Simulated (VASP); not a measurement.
# WS2 in VASP: single point with PBEsol

Aim: the single point of WS2 with PBEsol.

All numbers are computed with VASP 6.6.1; they aren't measurements. Logs are shortened: lines on timing, memory, paths and dates and some standing lists are left out, and cuts for length are marked.

## Step 1: The cell of the first run

The cell holds a slab with vacuum, 3 atoms: a = 3.146 Å, b = 3.146 Å, c = 25.435 Å, α = 90.00°, β = 90.00°, γ = 120.00°.

## Step 2: Single point, PBEsol

INCAR reads:

```
SYSTEM = WS2
PREC = Accurate
ENCUT = 400
EDIFF = 1E-6
ISMEAR = 0
SIGMA = 0.04
LREAL = .False.
LASPH = .True.
NELM = 120
ALGO = Normal
ISIF = 2
LWAVE = .False.
LCHARG = .True.
LDIPOL = .True.
IDIPOL = 3
DIPOL = 0.5 0.5 0.644
GGA = PS
LELF = .True.
LVHAR = .True.
LVACPOTAV = .True.
NBANDS = 20
GGA_COMPAT = .False.
NELMDL = -8
```

KPOINTS reads:

```
Automatic mesh
0
Gamma
  12 12 1
  0 0 0
```

POSCAR reads:

```
WS2
1.0
    3.1456669137      0.0000000000      0.0000000000
   -1.5728334569      2.7242274591      0.0000000000
    0.0000000000      0.0000000000     25.4348492254
S W
2 1
Direct
    0.3333333333      0.6666666667      0.5814931371
    0.3333333333      0.6666666667      0.7059708311
    1.0000000000      0.0000000000      0.6444587450
```

Potentials or basis: VASP PAW PBE potentials, release 64 (S, W_sv).

Command:

```sh
> cat potpaw_PBE.64/S/POTCAR potpaw_PBE.64/W_sv/POTCAR > POTCAR
> mpirun -np 1 vasp_std > vasp.out
```

OUTCAR:

```text
SYSTEM = WS2
   PREC = Accurate
   ENCUT = 400
   EDIFF = 1E-6
   ISMEAR = 0
   LREAL = .False.
   LASPH = .True.
   NELM = 120
   ISIF = 2
   GGA = PS
   NELMDL = -8

 ion  position               nearest neighbor table
   1  0.333  0.667  0.581-   3 2.42   3 2.42   3 2.42
   2  0.333  0.667  0.706-   3 2.40   3 2.40   3 2.40
   3  0.000  0.000  0.644-   2 2.40   2 2.40   2 2.40   1 2.42   1 2.42   1 2.42

  LATTYP: Found a hexagonal cell.
 ALAT       =     3.1456669137
 C/A-ratio  =     8.0856778302

  Lattice vectors:

 A1 = (   3.1456669137,   0.0000000000,   0.0000000000)
 A2 = (  -1.5728334569,   2.7242274591,   0.0000000000)
 A3 = (   0.0000000000,   0.0000000000,  25.4348492254)

Analysis of symmetry for initial positions (statically):
=====================================================================
 Subroutine PRICEL returns:
 Original cell was already a primitive cell.

 Routine SETGRP: Setting up the symmetry group for a
 hexagonal supercell.

 Subroutine GETGRP returns: Found  6 space group operations
 (whereof  6 operations were pure point group operations)
 out of a pool of 24 trial point group operations.

The static configuration has the point symmetry C_3v.

Analysis of symmetry for dynamics (positions and initial velocities):
=====================================================================
 Subroutine PRICEL returns:
 Original cell was already a primitive cell.

 Routine SETGRP: Setting up the symmetry group for a
 hexagonal supercell.

 Subroutine GETGRP returns: Found  6 space group operations
 (whereof  6 operations were pure point group operations)
 out of a pool of 24 trial point group operations.

The dynamic configuration has the point symmetry C_3v.

 Subroutine INISYM returns: Found  6 space group operations
 (whereof  6 operations are pure point group operations),
 and found     1 'primitive' translations

----------------------------------------------------------------------------------------

                                     Primitive cell

  volume of cell :     217.9643

  direct lattice vectors                    reciprocal lattice vectors
     3.145666914  0.000000000  0.000000000     0.317897612  0.183538272  0.000000000
    -1.572833457  2.724227459  0.000000000     0.000000000  0.367076544  0.000000000
     0.000000000  0.000000000 25.434849225     0.000000000  0.000000000  0.039316136

  length of vectors
     3.145666914  3.145666914 25.434849225     0.367076544  0.367076544  0.039316136

  position of ions in fractional coordinates (direct lattice)
     0.333333333  0.666666667  0.581493137
     0.333333333  0.666666667  0.705970831
     0.000000000  0.000000000  0.644458745

  ion indices of the primitive-cell ions
   primitive index   ion index
                 1           1
                 2           2
                 3           3

----------------------------------------------------------------------------------------

 KPOINTS: Automatic mesh

Automatic generation of k-mesh.
 Grid dimensions read from file:
 generate k-points for:   12   12    1

 Generating k-lattice:

  Cartesian coordinates                     Fractional coordinates (reciprocal lattice)
     0.026491468  0.015294856  0.000000000     0.083333333  0.000000000  0.000000000
     0.000000000  0.030589712  0.000000000     0.000000000  0.083333333  0.000000000
     0.000000000  0.000000000  0.039316136     0.000000000  0.000000000  1.000000000

  Length of vectors
     0.030589712  0.030589712  0.039316136

  Shift w.r.t. Gamma in fractional coordinates (k-lattice)
     0.000000000  0.000000000  0.000000000

 Subroutine IBZKPT returns following result:
 ===========================================

 Found     19 irreducible k-points:

 Following reciprocal coordinates:
            Coordinates               Weight
  0.000000  0.000000  0.000000      1.000000
  0.083333  0.000000  0.000000      6.000000
  0.166667  0.000000  0.000000      6.000000
  0.250000  0.000000  0.000000      6.000000
  0.333333  0.000000  0.000000      6.000000
  0.416667  0.000000  0.000000      6.000000
[... 11 lines left out ...]
  0.333333  0.250000  0.000000     12.000000
  0.333333  0.333333  0.000000      2.000000
   k-points           NKPTS =     19   k-points in BZ     NKDIM =     19   number of bands    NBANDS=     20
   number of dos      NEDOS =    301   number of ions     NIONS =      3
   total plane-waves  NPLWV =  96768
   dimension x,y,z NGX =    24 NGY =   24 NGZ =  168
   dimension x,y,z NGXF=    48 NGYF=   48 NGZF=  336
   ions per type =               2   1
   NGX,Y,Z   is equivalent  to a cutoff of  12.68, 12.68, 10.98 a.u.
   NGXF,Y,Z  is equivalent  to a cutoff of  25.37, 25.37, 21.96 a.u.
 SYSTEM =  WS2
   PREC   = accura    normal or accurate (medium, high low for compatibility)
   ISTART =      0    job   : 0-new  1-cont  2-samecut
   ICHARG =      2    charge: 1-file 2-atom 10-const
   ISPIN  =      1    spin polarized calculation?
   LNONCOLLINEAR =      F non collinear calculations
   LSORBIT =      F    spin-orbit coupling
   LASPH  =      T    aspherical Exc in radial PAW
   ENCUT  =  400.0 eV  29.40 Ry    5.42 a.u.   5.13  5.13 41.48*2*pi/ulx,y,z
   NELM   =    120;   NELMIN=  2; NELMDL= -8     # of ELM steps
   EDIFF  = 0.1E-05   stopping-criterion for ELM
   LREAL  =      F    real-space projection
   EDIFFG = 0.1E-04   stopping-criterion for IOM
   NSW    =      0    number of steps for IOM
   IBRION =     -1    ionic relax: 0-MD 1-quasi-New 2-CG
   NFREE  =      0    steps in history (QN), initial steepest desc. (CG)
   ISIF   =      2    stress and relaxation
   ISYM   =      2    0-nonsym 1-usesym 2-fastsym
   POTIM  = 0.5000    time-step for ionic-motion
   TEBEG  =    0.0;   TEEND  =   0.0 temperature during run
   PSTRESS=    0.0 pullay stress
   NELECT =      26.0000    total number of electrons
   NUPDOWN=      -1.0000    fix difference up-down
   EMIN   =  10.00;   EMAX   =-10.00  energy-range for DOS
   EFERMI =   0.00;   METHOD = LEGACY
   ISMEAR =     0;   SIGMA  =   0.04  broadening in eV -4-tet -1-fermi 0-gaus
   EFERMI_NEDOS =   21; number of points for ismear=-14 and -15
   IALGO  =     38    algorithm
   IMIX   =      4    mixing-type and parameters
     AMIX     =   0.40;   BMIX     =  1.00
     AMIX_MAG =   1.60;   BMIX_MAG =  1.00
  volume/ion in A,a.u.               =      72.65       490.30
  Fermi-wavevector in a.u.,A,eV,Ry     =   0.805881  1.522894  8.836222  0.649444
  Thomas-Fermi vector in A             =   1.914209
   LORBIT       =      0    0 simple, 1 ext, 2 COOP (PROOUT), +10 PAW based schemes
   GGA     = PS    functional components
   LHFCALC =     F    Hartree Fock is set to
   AEXX    =    0.0000 exact exchange contribution
   IVDW    =     0    specifies the selected vdW correction
   LEPSILON=     F    determine dielectric tensor
   LRPA    =     F    only Hartree local field effects (RPA)
 non-spin polarized calculation
 Gauss-broadening in eV      SIGMA  =   0.04
  energy-cutoff  :      400.00
  volume of cell :      217.96
 maximum number of plane-waves:      3987
 NGX is ok and might be reduce to    24
   NGX = 11   NGY = 11   NGZ = 83

 dipolmoment           0.000000      0.000000     -0.000976 electrons x Angstroem

 number of electron      25.9999998 magnetization

 dipolmoment           0.000000      0.000000      0.000917 electrons x Angstroem

 Free energy of the ion-electron system (eV)
  ---------------------------------------------------
  ext. energy  EPLUGINS =         0.00000000
  ---------------------------------------------------
  free energy    TOTEN  =       -25.23754367 eV

  energy without entropy =      -25.23754367  energy(sigma->0) =      -25.23754367

 E-fermi :  -2.2247     XC(G=0):  -3.0978

 val. band max:       -2.6439698046   @ k =   0.3333   0.3333   0.0000
 cond. band min:      -0.6909313320   @ k =   0.1667   0.1667   0.0000
 fundamental gap:      1.9530384726
 Fermi energy:        -2.2246799614

 k-point     1 :       0.0000    0.0000    0.0000
  band No.  band energies     occupation
      1     -76.5789      2.00000
      2     -40.8487      2.00000
      3     -40.6502      2.00000
      4     -40.6502      2.00000
      5     -17.4847      2.00000
      6     -15.8548      2.00000
[... 12 lines left out ...]
     19       2.7530      0.00000
     20       2.9964      0.00000

 k-point     2 :       0.0833    0.0000    0.0000
  band No.  band energies     occupation
      1     -76.5776      2.00000
      2     -40.8440      2.00000
      3     -40.6761      2.00000
      4     -40.6562      2.00000
      5     -17.3644      2.00000
      6     -15.8084      2.00000
[... 12 lines left out ...]
     19       2.8951      0.00000
     20       3.2609      0.00000

 k-point     3 :       0.1667    0.0000    0.0000
  band No.  band energies     occupation
      1     -76.5739      2.00000
      2     -40.8313      2.00000
      3     -40.7462      2.00000
      4     -40.6725      2.00000
      5     -17.0212      2.00000
      6     -15.6763      2.00000
[... 12 lines left out ...]
     19       3.3068      0.00000
     20       3.7379      0.00000

 k-point     4 :       0.2500    0.0000    0.0000
  band No.  band energies     occupation
      1     -76.5690      2.00000
      2     -40.8408      2.00000
      3     -40.8138      2.00000
      4     -40.6948      2.00000
      5     -16.5093      2.00000
      6     -15.4810      2.00000
[... 314 lines left out ...]
 k-point    18 :       0.3333    0.2500    0.0000
  band No.  band energies     occupation
      1     -76.5572      2.00000
      2     -40.9608      2.00000
      3     -40.8485      2.00000
      4     -40.7724      2.00000
      5     -14.9963      2.00000
      6     -14.8638      2.00000
[... 12 lines left out ...]
     19       5.1461      0.00000
     20       6.5162      0.00000

 k-point    19 :       0.3333    0.3333    0.0000
  band No.  band energies     occupation
      1     -76.5565      2.00000
      2     -40.9304      2.00000
      3     -40.8947      2.00000
      4     -40.7700      2.00000
      5     -14.9078      2.00000
      6     -14.8033      2.00000
[... 12 lines left out ...]
     19       4.5448      0.00000
     20       6.7039      0.00000

------------------------ aborting loop because EDIFF is reached ----------------------------------------

  FORCE on cell =-STRESS in cart. coord.  units (eV):
  Direction    XX          YY          ZZ          XY          YZ          ZX
  --------------------------------------------------------------------------------------
  -------------------------------------------------------------------------------------
  Total       -0.3168637     -0.3168637     -0.9712771      0.0000000      0.0000000      0.0000000
  in kB       -2.3291521     -2.3291521     -7.1395106      0.0000000      0.0000000      0.0000000
  external PRESSURE =      -3.9326049 kB  Pullay stress =       0.0000000 kB

 VOLUME and BASIS-vectors are now :
 -----------------------------------------------------------------------------
  energy-cutoff  :      400.00
  volume of cell :      217.96
      direct lattice vectors                 reciprocal lattice vectors
     3.145666914  0.000000000  0.000000000     0.317897612  0.183538272  0.000000000
    -1.572833457  2.724227459  0.000000000     0.000000000  0.367076544  0.000000000
     0.000000000  0.000000000 25.434849225     0.000000000  0.000000000  0.039316136

 POSITION                                       TOTAL-FORCE (eV/Angst)
 -----------------------------------------------------------------------------------
     -0.00000      1.81615     14.79019         0.000000     -0.000000      0.594462
     -0.00000      1.81615     17.95626        -0.000000      0.000000      0.003876
      0.00000      0.00000     16.39171         0.000000      0.000000     -0.598338
 -----------------------------------------------------------------------------------
    total drift:                                0.000000      0.000000     -0.000274

  FREE ENERGIE OF THE ION-ELECTRON SYSTEM (eV)
  ---------------------------------------------------
  free  energy   TOTEN  =       -25.2375436736 eV

  energy  without entropy=      -25.2375436736  energy(sigma->0) =      -25.23754367

 vacuum level on the upper side and lower side of the slab         3.047         3.028
```

It took 1.8 min on 1 thread of AMD EPYC 7R43 (Zen 3), shared host; peak memory 0.27 GiB.

What came out:

| Property | Result |
| --- | --- |
| Free energy | -25.2375 eV |
| Largest force | 0.598 eV/Å |
| Band gap on the k mesh | 1.95 eV (least direct gap 1.98 eV) |

Forces in eV/Å, atoms in the order of the input:
```
S    0.000  0.000  0.594
S    0.000  0.000  0.004
W    0.000  0.000 -0.598
```

Caveat: the PAW data sets were made with another functional, which shifts forces and pressure a little; spin-orbit coupling is left out, which moves the levels of the heavy elements.
